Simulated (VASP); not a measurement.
A run of VASP 6.6.1 is set up as follows.

INCAR

```
SYSTEM = WS2
PREC = Accurate ; ENCUT = 520
EDIFF = 1E-6 ; ISMEAR = 0
SIGMA = 0.05 ; LREAL = .FALSE.
LASPH = .TRUE. ; NELM = 80
ALGO = Normal ; ISIF = 2
LWAVE = .FALSE. ; LCHARG = .TRUE.
GGA = PS ; LELF = .TRUE.
LVHAR = .TRUE. ; NBANDS = 20
```

File KPOINTS:

```
Automatic mesh
0
G
  12 12 12
  0 0 0
```

File POSCAR:

```
WS2
1.0
    1.5158403689      0.8751708450      5.9167968000
   -1.5158403689      0.8751708450      5.9167968000
    0.0000000000     -1.7503416901      5.9167968000
W S
1 2
Direct
    0.0000000000      0.0000000000      0.0000000000
    0.7503000000      0.7503000000      0.7503000000
    0.5810000000      0.5810000000      0.5810000000
```

Potentials or basis: VASP PAW PBE potentials, release 64 (W_sv, S).

Command:

```console
$ cat potpaw_PBE.64/W_sv/POTCAR potpaw_PBE.64/S/POTCAR > POTCAR
$ mpirun -np 1 vasp_std > vasp.out
```

(1) What does it give for the band gap on the k mesh?

(2) Estimate the largest force.

(3) Predict the pressure.

Answers

(1) 0.85 eV (least direct gap 2.20 eV).

(2) 2.936 eV/Å.

(3) 26.3 GPa.

Caveat: the cell differs from its parent crystal (strain -0.040 along x and y, -0.040 along z); the cell stands under pressure; the PAW data sets were made with another functional, which shifts forces and pressure a little; spin-orbit coupling is left out, which moves the levels of the heavy elements.

The PBEsol single point behind this (3 atoms in its input) took 3.2 min on one MPI rank of Intel Xeon 6975P-C (Granite Rapids). The host was shared with other jobs.
